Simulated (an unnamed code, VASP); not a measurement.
**One calculation of ZrS2, two programs**

The input INCAR:

```
SYSTEM = ZrS2
ALGO = Normal
EDIFF = 1E-6
ENCUT = 500
GGA = PE
GGA_COMPAT = .False.
ISIF = 2
ISMEAR = 0
LASPH = .True.
LCHARG = .False.
LREAL = .False.
LWAVE = .False.
NBANDS = 19
NELM = 120
PREC = Accurate
SIGMA = 0.028000000000000004
```

KPOINTS

```
k-points
0
Gamma
  8 8 5
  0 0 0
```

File POSCAR:

```
ZrS2
1.0
    3.6913825498      0.0000000000      0.0000000000
   -1.8456912749      3.1968310632      0.0000000000
    0.0000000000      0.0000000000      6.0410770100
Zr S
1 2
Direct
    0.0000000000      0.0000000000      0.0000000000
    0.3333333333      0.6666666667      0.2379099700
    0.6666666667      0.3333333333      0.7620900300
```

File input.yaml:

```yaml
crystal:
  lattice:
    - [3.6913825498, 0.0, 0.0]
    - [-1.8456912749, 3.1968310632, 0.0]
    - [0.0, 0.0, 6.04107701]
  atoms:
    - { symbol: Zr, position: [0.0, 0.0, 0.0] }
    - { symbol: S, position: [0.3333333333, 0.6666666667, 0.23790997] }
    - { symbol: S, position: [0.6666666667, 0.3333333333, 0.76209003] }
hamiltonian:
  xc: pbe
  pseudopotentials: { kind: paw }
kpoints:
  mp_grid: { grid: [8, 8, 5] }
scf:
  occupations: { method: gaussian, width: 0.028 }
output:
  forces: true
  stress: true
  eigenvalues: true
  write_density: true
  write_potential: true
  elf: true
  volumetric_format: npy
```

Alike in both runs: task single point; functional PBE; k mesh 8 × 8 × 5; occupations gaussian, width 0.028 eV; no spin polarisation.

```csv
,VASP,unnamed code
version,VASP 6.6.1,unnamed code
potentials or method,"VASP PAW PBE potentials, release 64 (Zr_sv, S)",unnamed-code PAW
plane-wave cutoff (eV),500,420
valence electrons in the cell,24,24
```

The unnamed code gave:

```
gap on the k mesh at the Fermi level (eV)                     : 1.05
least direct gap on the mesh (eV)                             : 1.64
pressure (GPa)                                                : 0.5
traceless stress, the component that is largest in VASP (GPa) : 0.71
rms of the force components (eV/Å)                            : 0.021
```

Task: Estimate VASP's values.

Result: gap on the k mesh at the Fermi level (eV): 1.06; least direct gap on the mesh (eV): 1.64; pressure (GPa): 0.5; traceless stress, the component that is largest in VASP (GPa): 0.74; rms of the force components (eV/Å): 0.024.

Atom by atom the forces differ by 0.003 eV/Å (rms over components).

Noted on the unnamed code's run: odd divisions of the mesh miss points on the zone boundary, where band edges often lie, so the gap on the mesh can be too wide.

Time and hardware:

|  | VASP | unnamed code |
| --- | --- | --- |
| wall time | not given | 5.2 s |
| run on | 1 core | 2 threads |
| processor | Intel Xeon 6975P-C | Intel Xeon at 2.5 GHz (Skylake/Cascade Lake) |
| launch command | `mpirun -np 1 vasp_std > vasp.out` | `dft run input.yaml --threads 2 --pin off --max-ram 5632MiB --backend cpu --events-out ev --progress --plain --runs-dir out` |

Each run was timed once on a host shared with other jobs, which can slow it. A time includes anything else that the run computed. The unnamed code was a development build. These times show the scale of the cost.
